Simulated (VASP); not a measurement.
# HC6 in VASP: further runs

Runs on HC6. Level: LDA. Tasks: single point.

All numbers are computed with VASP 6.6.1; they aren't measurements. Logs are shortened: lines on timing, memory, paths and dates and some standing lists are left out, and cuts for length are marked.

### 1 The cell of the first run

The cell holds a wire or tube with vacuum around it, 14 atoms: a = 4.889 Å, b = 8.869 Å, c = 22.747 Å, α = 90.00°, β = 90.00°, γ = 97.92°.

### 2 Single point, LDA

File INCAR:

```
ALGO = Fast
DIPOL = 0.5 0.5 0.307
EDIFF = 1E-6
ENCUT = 520
GGA = CA
IDIPOL = 3
ISIF = 2
ISMEAR = 0
LASPH = T
LCHARG = F
LDIPOL = T
LREAL = F
LWAVE = F
NBANDS = 38
NELM = 100
PREC = Accurate
SIGMA = 0.1
```

File KPOINTS:

```
k-points
0
Gamma
  6 3 1
```

File POSCAR:

```
HC6
1.0
    4.8889075235      0.0000000000      0.0000000000
   -1.2222268809      8.7842777898      0.0000000000
    0.0000000000      0.0000000000     22.7472999250
C H
12 2
Direct
    0.0193593843      0.0774375370      0.1758450459
    0.5193593842      0.0774375370      0.1758450459
    0.2741992303      0.0967969212      0.2059521363
    0.7741992303      0.0967969212      0.2059521363
    0.2838789224      0.1355156897      0.2661663168
    0.7838789224      0.1355156897      0.2661663168
    0.0386178296      0.1544718076      0.2954947895
    0.5386178296      0.1544718076      0.2954947895
    0.0488209147      0.1952857701      0.3583563417
    0.5488209147      0.1952857701      0.3583563417
    0.3031079910      0.2124325380      0.3845423393
    0.8031079910      0.2124325380      0.3845423393
    0.0488209147      0.0458872986      0.4605953216
    0.0488209147      0.3446842416      0.4605953216
```

Potentials or basis: VASP PAW LDA potentials, release 64 (C, H).

Launch:

```sh
cat potpaw_LDA.64/C/POTCAR potpaw_LDA.64/H/POTCAR > POTCAR
mpirun -np 1 vasp_std > vasp.out
```

OUTCAR:

```text
EDIFF = 1E-6
   ENCUT = 520
   GGA = CA
   ISIF = 2
   ISMEAR = 0
   LASPH = T
   LREAL = F
   NELM = 100
   PREC = Accurate

 ion  position               nearest neighbor table
   1  0.019  0.077  0.176-   3 1.41   4 1.41
   2  0.519  0.077  0.176-   3 1.41   4 1.41
   3  0.274  0.097  0.206-   5 1.41   1 1.41   2 1.41
   4  0.774  0.097  0.206-   6 1.41   2 1.41   1 1.41
   5  0.284  0.136  0.266-   8 1.40   7 1.40   3 1.41
   6  0.784  0.136  0.266-   7 1.40   8 1.40   4 1.41
   7  0.039  0.154  0.295-   6 1.40   5 1.40   9 1.47
   8  0.539  0.154  0.295-   5 1.40   6 1.40  10 1.47
   9  0.049  0.195  0.358-  12 1.37  11 1.37   7 1.47
  10  0.549  0.195  0.358-  11 1.37  12 1.37   8 1.47
  11  0.303  0.212  0.385-  10 1.37   9 1.37
  12  0.803  0.212  0.385-   9 1.37  10 1.37
  13  0.049  0.046  0.461-
  14  0.049  0.345  0.461-

  LATTYP: Found a simple monoclinic cell.
 ALAT       =     4.8889075235
 B/A-ratio  =     4.6528390680
 C/A-ratio  =     1.8140861245
 COS(beta)  =    -0.1378104361

  Lattice vectors:

 A1 = (   4.8889075235,   0.0000000000,   0.0000000000)
 A2 = (   0.0000000000,   0.0000000000, -22.7472999250)
 A3 = (  -1.2222268809,   8.7842777898,   0.0000000000)

Analysis of symmetry for initial positions (statically):
=====================================================================
 Subroutine PRICEL returns:
 Original cell was already a primitive cell.

 Routine SETGRP: Setting up the symmetry group for a
 simple monoclinic supercell.

 Subroutine GETGRP returns: Found  1 space group operations
 (whereof  1 operations were pure point group operations)
 out of a pool of  4 trial point group operations.

The static configuration has the point symmetry C_1 .

Analysis of symmetry for dynamics (positions and initial velocities):
=====================================================================
 Subroutine PRICEL returns:
 Original cell was already a primitive cell.

 Routine SETGRP: Setting up the symmetry group for a
 simple monoclinic supercell.

 Subroutine GETGRP returns: Found  1 space group operations
 (whereof  1 operations were pure point group operations)
 out of a pool of  4 trial point group operations.

The dynamic configuration has the point symmetry C_1 .

 Subroutine INISYM returns: Found  1 space group operations
 (whereof  1 operations are pure point group operations),
 and found     1 'primitive' translations

----------------------------------------------------------------------------------------

                                     Primitive cell

  volume of cell :     976.8947

  direct lattice vectors                    reciprocal lattice vectors
     4.888907524  0.000000000  0.000000000     0.204544675  0.028459938  0.000000000
    -1.222226881  8.784277790  0.000000000     0.000000000  0.113839751  0.000000000
     0.000000000  0.000000000 22.747299925     0.000000000  0.000000000  0.043961261

  length of vectors
     4.888907524  8.868899302 22.747299925     0.206515113  0.113839751  0.043961261

  position of ions in fractional coordinates (direct lattice)
     0.019359384  0.077437537  0.175845046
     0.519359384  0.077437537  0.175845046
     0.274199230  0.096796921  0.205952136
     0.774199230  0.096796921  0.205952136
     0.283878922  0.135515690  0.266166317
     0.783878922  0.135515690  0.266166317
     0.038617830  0.154471808  0.295494789
     0.538617830  0.154471808  0.295494789
     0.048820915  0.195285770  0.358356342
     0.548820915  0.195285770  0.358356342
     0.303107991  0.212432538  0.384542339
     0.803107991  0.212432538  0.384542339
     0.048820915  0.045887299  0.460595322
     0.048820915  0.344684242  0.460595322

  ion indices of the primitive-cell ions
   primitive index   ion index
                 1           1
                 2           2
                 3           3
                 4           4
                 5           5
                 6           6
                 7           7
                 8           8
[... 21 lines left out ...]

  Length of vectors
     0.034419186  0.037946584  0.043961261

  Shift w.r.t. Gamma in fractional coordinates (k-lattice)
     0.000000000  0.000000000  0.000000000

 Subroutine IBZKPT returns following result:
 ===========================================

 Found     10 irreducible k-points:

 Following reciprocal coordinates:
            Coordinates               Weight
  0.000000  0.000000  0.000000      1.000000
  0.166667 -0.000000  0.000000      2.000000
  0.333333 -0.000000  0.000000      2.000000
  0.500000  0.000000  0.000000      1.000000
  0.000000  0.333333  0.000000      2.000000
  0.166667  0.333333  0.000000      2.000000
  0.333333  0.333333  0.000000      2.000000
  0.500000  0.333333  0.000000      2.000000
 -0.333333  0.333333  0.000000      2.000000
 -0.166667  0.333333  0.000000      2.000000
   k-points           NKPTS =     10   k-points in BZ     NKDIM =     10   number of bands    NBANDS=     38
   number of dos      NEDOS =    301   number of ions     NIONS =     14
   total plane-waves  NPLWV = 453600
   dimension x,y,z NGX =    36 NGY =   70 NGZ =  180
   dimension x,y,z NGXF=    72 NGYF=  140 NGZF=  360
   ions per type =              12   2
   NGX,Y,Z   is equivalent  to a cutoff of  12.24, 13.12, 13.16 a.u.
   NGXF,Y,Z  is equivalent  to a cutoff of  24.48, 26.24, 26.31 a.u.
 SYSTEM =  unknown system
   PREC   = accura    normal or accurate (medium, high low for compatibility)
   ISTART =      0    job   : 0-new  1-cont  2-samecut
   ICHARG =      2    charge: 1-file 2-atom 10-const
   ISPIN  =      1    spin polarized calculation?
   LNONCOLLINEAR =      F non collinear calculations
   LSORBIT =      F    spin-orbit coupling
   LASPH  =      T    aspherical Exc in radial PAW
   ENCUT  =  520.0 eV  38.22 Ry    6.18 a.u.   9.09 16.49 42.29*2*pi/ulx,y,z
   NELM   =    100;   NELMIN=  2; NELMDL= -5     # of ELM steps
   EDIFF  = 0.1E-05   stopping-criterion for ELM
   LREAL  =      F    real-space projection
   EDIFFG = 0.1E-04   stopping-criterion for IOM
   NSW    =      0    number of steps for IOM
   IBRION =     -1    ionic relax: 0-MD 1-quasi-New 2-CG
   NFREE  =      0    steps in history (QN), initial steepest desc. (CG)
   ISIF   =      2    stress and relaxation
   ISYM   =      2    0-nonsym 1-usesym 2-fastsym
   POTIM  = 0.5000    time-step for ionic-motion
   TEBEG  =    0.0;   TEEND  =   0.0 temperature during run
   PSTRESS=    0.0 pullay stress
   NELECT =      50.0000    total number of electrons
   NUPDOWN=      -1.0000    fix difference up-down
   EMIN   =  10.00;   EMAX   =-10.00  energy-range for DOS
   EFERMI =   0.00;   METHOD = LEGACY
   ISMEAR =     0;   SIGMA  =   0.10  broadening in eV -4-tet -1-fermi 0-gaus
   EFERMI_NEDOS =   21; number of points for ismear=-14 and -15
   IALGO  =     68    algorithm
   IMIX   =      4    mixing-type and parameters
     AMIX     =   0.40;   BMIX     =  1.00
     AMIX_MAG =   1.60;   BMIX_MAG =  1.00
  volume/ion in A,a.u.               =      69.78       470.89
  Fermi-wavevector in a.u.,A,eV,Ry     =   0.607830  1.148632  5.026775  0.369458
  Thomas-Fermi vector in A             =   1.662436
   LORBIT       =      0    0 simple, 1 ext, 2 COOP (PROOUT), +10 PAW based schemes
   GGA     = CA    functional components
   LHFCALC =     F    Hartree Fock is set to
   AEXX    =    0.0000 exact exchange contribution
   IVDW    =     0    specifies the selected vdW correction
   LEPSILON=     F    determine dielectric tensor
   LRPA    =     F    only Hartree local field effects (RPA)
 non-spin polarized calculation
 RMM-DIIS sequential band-by-band and
 Gauss-broadening in eV      SIGMA  =   0.10
  energy-cutoff  :      520.00
  volume of cell :      976.89
 maximum number of plane-waves:     26370
   NGX = 19   NGY = 33   NGZ = 85

 dipolmoment           0.000000      0.000000      0.302901 electrons x Angstroem

 number of electron      49.9999997 magnetization

 dipolmoment           0.000000      0.000000     -0.114910 electrons x Angstroem

 Free energy of the ion-electron system (eV)
  ---------------------------------------------------
  ext. energy  EPLUGINS =         0.00000000
  ---------------------------------------------------
  free energy    TOTEN  =      -109.94770681 eV

  energy without entropy =     -109.86799455  energy(sigma->0) =     -109.90785068

 E-fermi :  -4.8014     XC(G=0):  -2.0655

 val. band max:       -4.8058561563   @ k =   0.5000   0.0000   0.0000
 cond. band min:      -4.7459661072   @ k =  -0.3333   0.3333   0.0000
 fundamental gap:      0.0598900490
 Fermi energy:        -4.8013643213

 k-point     1 :       0.0000    0.0000    0.0000
  band No.  band energies     occupation
      1     -23.4832      2.00000
      2     -21.8076      2.00000
      3     -19.3592      2.00000
      4     -19.2717      2.00000
      5     -19.2039      2.00000
      6     -17.6927      2.00000
[... 389 lines left out ...]
     36       1.2394      0.00000
     37       1.7512      0.00000
 [bands above 37 left out]

------------------------ aborting loop because EDIFF is reached ----------------------------------------

 vacuum level on the upper side and lower side of the slab       (xc-potential included)        -0.268         0.210

  FORCE on cell =-STRESS in cart. coord.  units (eV):
  Direction    XX          YY          ZZ          XY          YZ          ZX
  --------------------------------------------------------------------------------------
  -------------------------------------------------------------------------------------
  Total        1.0991891     -3.2309482     -2.3102687     -1.9524992     -0.4816373     -0.3424628
  in kB        1.8027490     -5.2989868     -3.7890065     -3.2022387     -0.7899197     -0.5616636
  external PRESSURE =      -2.4284148 kB  Pullay stress =       0.0000000 kB

 VOLUME and BASIS-vectors are now :
 -----------------------------------------------------------------------------
  energy-cutoff  :      520.00
  volume of cell :      976.89
      direct lattice vectors                 reciprocal lattice vectors
     4.888907524  0.000000000  0.000000000     0.204544675  0.028459938  0.000000000
    -1.222226881  8.784277790  0.000000000     0.000000000  0.113839751  0.000000000
     0.000000000  0.000000000 22.747299925     0.000000000  0.000000000  0.043961261

 POSITION                                       TOTAL-FORCE (eV/Angst)
 -----------------------------------------------------------------------------------
      0.00000      0.68023      4.00000        -0.011511      0.457646      1.912332
      2.44445      0.68023      4.00000         0.021107      0.518128      1.795210
      1.22223      0.85029      4.68486         0.059373     -0.787779     -3.129309
      3.66668      0.85029      4.68486        -0.069338     -0.887701     -3.263716
      1.22223      1.19041      6.05457         0.146755      0.178472      0.995295
      3.66668      1.19041      6.05457        -0.144413      0.312994      1.112877
     -0.00000      1.35692      6.72171         0.031343      0.363339      0.962866
      2.44445      1.35692      6.72171        -0.018689      0.104424      0.356840
     -0.00000      1.71544      8.15164        -0.028929     -0.383808     -1.410952
      2.44445      1.71544      8.15164         0.024471     -0.212708     -0.862412
      1.22223      1.86607      8.74730        -0.338774     -0.473228      1.675744
      3.66668      1.86607      8.74730         0.506376      1.233944      1.913656
      0.18260      0.40309     10.47730         0.661898      1.035956     -0.593731
     -0.18260      3.02780     10.47730        -0.839669     -1.459677     -1.464700
 -----------------------------------------------------------------------------------
    total drift:                                0.000554      0.000232      0.000315

  FREE ENERGIE OF THE ION-ELECTRON SYSTEM (eV)
  ---------------------------------------------------
  free  energy   TOTEN  =      -109.9477068148 eV

  energy  without entropy=     -109.8679945507  energy(sigma->0) =     -109.90785068

 vacuum level on the upper side and lower side of the slab         1.011         1.498
```

Wall time 15 min (1 thread of Oxide Virtual Turin-like, shared host); peak memory 0.73 GiB.

Results:

| Item | Value |
| --- | --- |
| Free energy | -109.9477 eV |
| Largest force | 3.383 eV/Å |
| Band gap on the k mesh | 0.04 eV |

Forces on the atoms (eV/Å):
```
C   -0.012  0.458  1.912
C    0.021  0.518  1.795
C    0.059 -0.788 -3.129
C   -0.069 -0.888 -3.264
C    0.147  0.178  0.995
C   -0.144  0.313  1.113
C    0.031  0.363  0.963
C   -0.019  0.104  0.357
C   -0.029 -0.384 -1.411
C    0.024 -0.213 -0.862
C   -0.339 -0.473  1.676
C    0.506  1.234  1.914
H    0.662  1.036 -0.594
H   -0.840 -1.460 -1.465
```

Caveat: the smearing spreads over this small gap.

(Part 1 of 2 ends here.)

The gap in the log of VASP goes by the Fermi energy; the results here count the filled bands.